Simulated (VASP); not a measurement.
# CdSe (F-43m) in VASP: a series of runs

CdSe is run at these levels: LDA; tasks: relaxation of cell and atoms, single point.

Program: VASP 6.6.1. These are calculated values, not measurements. Logs are shortened: lines on timing, memory, paths and dates and some standing lists are left out, and cuts for length are marked.

**1. The cell of the first run**

Symmetry: F-43m, No. 216, cubic system. The conventional cell has a = 6.050 Å, b = 6.050 Å, c = 6.050 Å, α = 90.00°, β = 90.00°, γ = 90.00°. Cd (site symmetry -43m) has 4 Se at 2.62 Å within 3.5 Å. Se (site symmetry -43m) has 4 Cd at 2.62 Å within 3.5 Å.

**2. Relaxation of cell and atoms, LDA**

INCAR

```
  PREC = Accurate
  ENCUT = 500
  EDIFF = 1E-7
  ISMEAR = 0
  SIGMA = 0.02
  LREAL = F
  LASPH = T
  NELM = 120
  ALGO = Normal
  ISIF = 3
  LWAVE = F
  LCHARG = F
  GGA = CA
  IBRION = 2
  NSW = 100
  EDIFFG = -0.002
  GGA_COMPAT = F
  NELMIN = 4
```

KPOINTS

```
Automatic mesh
0
Gamma
  10 10 10
```

POSCAR

```
CdSe
1.0
    0.0000000000      3.0250000000      3.0250000000
    3.0250000000      0.0000000000      3.0250000000
    3.0250000000      3.0250000000      0.0000000000
Cd Se
1 1
Direct
    0.0000000000      0.0000000000      0.0000000000
    0.2500000000      0.2500000000      0.2500000000
```

Potentials or basis: VASP PAW LDA potentials, release 64 (Cd, Se).

Launch:

```
$ cat potpaw_LDA.64/Cd/POTCAR potpaw_LDA.64/Se/POTCAR > POTCAR
$ mpirun -np 1 vasp_std > vasp.out
```

OUTCAR:

```text
PREC = Accurate
   ENCUT = 500
   EDIFF = 1E-7
   ISMEAR = 0
   LREAL = F
   LASPH = T
   NELM = 120
   ISIF = 3
   GGA = CA
   IBRION = 2
   NSW = 100
   EDIFFG = -0.002
   NELMIN = 4

 ion  position               nearest neighbor table
   1  0.000  0.000  0.000-   2 2.62   2 2.62   2 2.62   2 2.62
   2  0.250  0.250  0.250-   1 2.62   1 2.62   1 2.62   1 2.62

  LATTYP: Found a face centered cubic cell.
 ALAT       =     6.0500000000

  Lattice vectors:

 A1 = (   0.0000000000,   3.0250000000,   3.0250000000)
 A2 = (   3.0250000000,   0.0000000000,   3.0250000000)
 A3 = (   3.0250000000,   3.0250000000,   0.0000000000)

Analysis of symmetry for initial positions (statically):
=====================================================================
 Subroutine PRICEL returns:
 Original cell was already a primitive cell.

 Routine SETGRP: Setting up the symmetry group for a
 face centered cubic supercell.

 Subroutine GETGRP returns: Found 24 space group operations
 (whereof 24 operations were pure point group operations)
 out of a pool of 48 trial point group operations.

The static configuration has the point symmetry T_d .

Analysis of symmetry for dynamics (positions and initial velocities):
=====================================================================
 Subroutine PRICEL returns:
 Original cell was already a primitive cell.

 Routine SETGRP: Setting up the symmetry group for a
 face centered cubic supercell.

 Subroutine GETGRP returns: Found 24 space group operations
 (whereof 24 operations were pure point group operations)
 out of a pool of 48 trial point group operations.

The dynamic configuration has the point symmetry T_d .

 Subroutine INISYM returns: Found 24 space group operations
 (whereof 24 operations are pure point group operations),
 and found     1 'primitive' translations

----------------------------------------------------------------------------------------

                                     Primitive cell

  volume of cell :      55.3613

  direct lattice vectors                    reciprocal lattice vectors
     0.000000000  3.025000000  3.025000000    -0.165289256  0.165289256  0.165289256
     3.025000000  0.000000000  3.025000000     0.165289256 -0.165289256  0.165289256
     3.025000000  3.025000000  0.000000000     0.165289256  0.165289256 -0.165289256

  length of vectors
     4.277996026  4.277996026  4.277996026     0.286289390  0.286289390  0.286289390

  position of ions in fractional coordinates (direct lattice)
     0.000000000  0.000000000  0.000000000
     0.250000000  0.250000000  0.250000000

  ion indices of the primitive-cell ions
   primitive index   ion index
                 1           1
                 2           2

----------------------------------------------------------------------------------------

 KPOINTS: Automatic mesh

Automatic generation of k-mesh.
 Grid dimensions read from file:
 generate k-points for:   10   10   10

 Generating k-lattice:

  Cartesian coordinates                     Fractional coordinates (reciprocal lattice)
    -0.016528926  0.016528926  0.016528926     0.100000000  0.000000000  0.000000000
     0.016528926 -0.016528926  0.016528926     0.000000000  0.100000000  0.000000000
     0.016528926  0.016528926 -0.016528926     0.000000000  0.000000000  0.100000000

  Length of vectors
     0.028628939  0.028628939  0.028628939

  Shift w.r.t. Gamma in fractional coordinates (k-lattice)
     0.000000000  0.000000000  0.000000000

 Subroutine IBZKPT returns following result:
 ===========================================

 Found     47 irreducible k-points:

 Following reciprocal coordinates:
            Coordinates               Weight
  0.000000  0.000000  0.000000      1.000000
  0.100000  0.000000  0.000000      8.000000
  0.200000  0.000000  0.000000      8.000000
  0.300000  0.000000  0.000000      8.000000
  0.400000  0.000000  0.000000      8.000000
  0.500000  0.000000  0.000000      4.000000
[... 16 lines left out ...]
  0.300000  0.300000  0.000000      6.000000
  0.400000  0.300000  0.000000     24.000000
 [... further k-points ...]
   k-points           NKPTS =     47   k-points in BZ     NKDIM =     47   number of bands    NBANDS=     13
   number of dos      NEDOS =    301   number of ions     NIONS =      2
   total plane-waves  NPLWV =  32768
   dimension x,y,z NGX =    32 NGY =   32 NGZ =   32
   dimension x,y,z NGXF=    64 NGYF=   64 NGZF=   64
   ions per type =               1   1
   NGX,Y,Z   is equivalent  to a cutoff of  12.44, 12.44, 12.44 a.u.
   NGXF,Y,Z  is equivalent  to a cutoff of  24.87, 24.87, 24.87 a.u.
 SYSTEM =  unknown system
   PREC   = accura    normal or accurate (medium, high low for compatibility)
   ISTART =      0    job   : 0-new  1-cont  2-samecut
   ICHARG =      2    charge: 1-file 2-atom 10-const
   ISPIN  =      1    spin polarized calculation?
   LNONCOLLINEAR =      F non collinear calculations
   LSORBIT =      F    spin-orbit coupling
   LASPH  =      T    aspherical Exc in radial PAW
   ENCUT  =  500.0 eV  36.75 Ry    6.06 a.u.   7.80  7.80  7.80*2*pi/ulx,y,z
   NELM   =    120;   NELMIN=  4; NELMDL= -5     # of ELM steps
   EDIFF  = 0.1E-06   stopping-criterion for ELM
   LREAL  =      F    real-space projection
   EDIFFG = -.2E-02   stopping-criterion for IOM
   NSW    =    100    number of steps for IOM
   IBRION =      2    ionic relax: 0-MD 1-quasi-New 2-CG
   NFREE  =      1    steps in history (QN), initial steepest desc. (CG)
   ISIF   =      3    stress and relaxation
   ISYM   =      2    0-nonsym 1-usesym 2-fastsym
   POTIM  = 0.5000    time-step for ionic-motion
   TEBEG  =    0.0;   TEEND  =   0.0 temperature during run
   PSTRESS=    0.0 pullay stress
   NELECT =      18.0000    total number of electrons
   NUPDOWN=      -1.0000    fix difference up-down
   EMIN   =  10.00;   EMAX   =-10.00  energy-range for DOS
   EFERMI =   0.00;   METHOD = LEGACY
   ISMEAR =     0;   SIGMA  =   0.02  broadening in eV -4-tet -1-fermi 0-gaus
   EFERMI_NEDOS =   21; number of points for ismear=-14 and -15
   IALGO  =     38    algorithm
   IMIX   =      4    mixing-type and parameters
     AMIX     =   0.40;   BMIX     =  1.00
     AMIX_MAG =   1.60;   BMIX_MAG =  1.00
  volume/ion in A,a.u.               =      27.68       186.80
  Fermi-wavevector in a.u.,A,eV,Ry     =   1.125720  2.127302 17.241915  1.267245
  Thomas-Fermi vector in A             =   2.262398
   LORBIT       =      0    0 simple, 1 ext, 2 COOP (PROOUT), +10 PAW based schemes
   GGA     = CA    functional components
   LHFCALC =     F    Hartree Fock is set to
   AEXX    =    0.0000 exact exchange contribution
   IVDW    =     0    specifies the selected vdW correction
   LEPSILON=     F    determine dielectric tensor
   LRPA    =     F    only Hartree local field effects (RPA)
 conjugate gradient relaxation of ions
 non-spin polarized calculation
 Gauss-broadening in eV      SIGMA  =   0.02
  energy-cutoff  :      500.00
  volume of cell :       55.36
 maximum number of plane-waves:      1422
   NGX = 15   NGY = 15   NGZ = 15

--------------------------------------- Ionic step        1  -------------------------------------------

 number of electron      17.9999995 magnetization

 Free energy of the ion-electron system (eV)
  ---------------------------------------------------
  ext. energy  EPLUGINS =         0.00000000
  ---------------------------------------------------
  free energy    TOTEN  =        -6.76141569 eV

  energy without entropy =       -6.76141569  energy(sigma->0) =       -6.76141569

------------------------ aborting loop because EDIFF is reached ----------------------------------------

  FORCE on cell =-STRESS in cart. coord.  units (eV):
  Direction    XX          YY          ZZ          XY          YZ          ZX
  --------------------------------------------------------------------------------------
  -------------------------------------------------------------------------------------
  Total       -0.2462991     -0.2462991     -0.2462991      0.0000000      0.0000000      0.0000000
  in kB       -7.1279943     -7.1279943     -7.1279943      0.0000000      0.0000000      0.0000000
  external PRESSURE =      -7.1279943 kB  Pullay stress =       0.0000000 kB

 VOLUME and BASIS-vectors are now :
 -----------------------------------------------------------------------------
  energy-cutoff  :      500.00
  volume of cell :       55.36
      direct lattice vectors                 reciprocal lattice vectors
     0.000000000  3.025000000  3.025000000    -0.165289256  0.165289256  0.165289256
     3.025000000  0.000000000  3.025000000     0.165289256 -0.165289256  0.165289256
     3.025000000  3.025000000  0.000000000     0.165289256  0.165289256 -0.165289256
[... 37 lines left out ...]
 POSITION                                       TOTAL-FORCE (eV/Angst)
 -----------------------------------------------------------------------------------
      3.00703      6.01406      3.00703        -0.000000     -0.000000     -0.000000
      1.50351      1.50351      1.50351         0.000000      0.000000      0.000000
 -----------------------------------------------------------------------------------
    total drift:                                0.000000      0.000000     -0.000000

  FREE ENERGIE OF THE ION-ELECTRON SYSTEM (eV)
  ---------------------------------------------------
  free  energy   TOTEN  =        -6.7627378235 eV

  energy  without entropy=       -6.7627378235  energy(sigma->0) =       -6.76273782

--------------------------------------- Ionic step        3  -------------------------------------------

 number of electron      17.9999994 magnetization

 Free energy of the ion-electron system (eV)
  ---------------------------------------------------
  ext. energy  EPLUGINS =         0.00000000
  ---------------------------------------------------
  free energy    TOTEN  =        -6.76300029 eV

  energy without entropy =       -6.76300029  energy(sigma->0) =       -6.76300029

 E-fermi :   1.1818     XC(G=0):  -9.4182

 val. band max:        1.0510687337   @ k =   0.0000   0.0000   0.0000
 cond. band min:       1.4730441605   @ k =   0.0000   0.0000   0.0000
 fundamental gap:      0.4219754268
 Fermi energy:         1.1817807385

 k-point     1 :       0.0000    0.0000    0.0000
  band No.  band energies     occupation
      1     -11.7623      2.00000
      2      -7.0051      2.00000
      3      -7.0051      2.00000
      4      -7.0051      2.00000
      5      -6.5935      2.00000
      6      -6.5935      2.00000
      7       1.0511      2.00000
      8       1.0511      2.00000
      9       1.0511      2.00000
     10       1.4730      0.00000
     11       6.8469      0.00000
     12       6.8469      0.00000
     13       6.8469      0.00000

 k-point     2 :       0.1000    0.0000    0.0000
  band No.  band energies     occupation
      1     -11.7243      2.00000
      2      -6.9927      2.00000
      3      -6.9927      2.00000
      4      -6.9750      2.00000
      5      -6.5944      2.00000
      6      -6.5944      2.00000
      7       0.0482      2.00000
      8       0.9614      2.00000
      9       0.9614      2.00000
     10       2.3262      0.00000
     11       6.6779      0.00000
[... 339 lines left out ...]
 k-point    24 :       0.4000    0.3000    0.0000
  band No.  band energies     occupation
      1     -11.3325      2.00000
      2      -6.8269      2.00000
      3      -6.7914      2.00000
      4      -6.7478      2.00000
      5      -6.5445      2.00000
      6      -6.4285      2.00000
      7      -2.6367      2.00000
      8      -0.7237      2.00000
      9      -0.5458      2.00000
     10       4.4373      0.00000
     11       5.0285      0.00000
     12       8.4999      0.00000
     13       9.6105      0.00000

 [... further k-points ...]

------------------------ aborting loop because EDIFF is reached ----------------------------------------

  FORCE on cell =-STRESS in cart. coord.  units (eV):
  Direction    XX          YY          ZZ          XY          YZ          ZX
  --------------------------------------------------------------------------------------
  -------------------------------------------------------------------------------------
  Total       -0.0018203     -0.0018203     -0.0018203      0.0000000      0.0000000     -0.0000000
  in kB       -0.0533566     -0.0533566     -0.0533566      0.0000000      0.0000000     -0.0000000
  external PRESSURE =      -0.0533566 kB  Pullay stress =       0.0000000 kB

 VOLUME and BASIS-vectors are now :
 -----------------------------------------------------------------------------
  energy-cutoff  :      500.00
  volume of cell :       54.66
      direct lattice vectors                 reciprocal lattice vectors
    -0.000000000  3.012154005  3.012154005    -0.165994169  0.165994169  0.165994169
     3.012154005  0.000000000  3.012154005     0.165994169 -0.165994169  0.165994169
     3.012154005  3.012154005  0.000000000     0.165994169  0.165994169 -0.165994169

 POSITION                                       TOTAL-FORCE (eV/Angst)
 -----------------------------------------------------------------------------------
      0.00000      0.00000      0.00000        -0.000000     -0.000000     -0.000000
      1.50608      1.50608      1.50608         0.000000      0.000000      0.000000
 -----------------------------------------------------------------------------------
    total drift:                                0.000000      0.000000     -0.000000

  FREE ENERGIE OF THE ION-ELECTRON SYSTEM (eV)
  ---------------------------------------------------
  free  energy   TOTEN  =        -6.7630002869 eV

  energy  without entropy=       -6.7630002869  energy(sigma->0) =       -6.76300029

 reached required accuracy - stopping structural energy minimisation
```

Wall time 28 s (1 thread of Intel Xeon (Emerald Rapids), shared host); peak memory 0.18 GiB.

What came out:

| Quantity | Value |
| --- | --- |
| Free energy | -6.7630 eV |
| Relaxed volume | 27.33 Å³/atom |
| Relaxed cell | a = 4.260 Å, b = 4.260 Å, c = 4.260 Å, α = 60.00°, β = 60.00°, γ = 60.00° |
| Space group after relaxing (to 0.1 Å) | F-43m (No. 216) |
| Energy gained by relaxing | 0.8 meV/atom |
| Ionic steps | 3 |
| Pressure after relaxing | 0.0 GPa |
| Band gap on the k mesh | 0.42 eV |

Step by step:
```csv
step,energy change (eV),largest force (eV/Å),pressure (GPa),volume (Å³)
1,0.0000,0.0000,-0.71,55.36
2,-0.0013,0.0000,0.30,54.38
3,-0.0016,0.0000,-0.01,54.66
```

Final structure:
```xyz
2
Lattice="0.0000 3.0122 3.0122 3.0122 0.0000 3.0122 3.0122 3.0122 0.0000" Properties=species:S:1:pos:R:3 pbc="T T T"
Cd    0.0000    0.0000    0.0000
Se    1.5061    1.5061    1.5061
```

Caveat: semilocal functionals underestimate gaps, and a narrow one can read as zero.

(Part 1 of 2 ends here.)
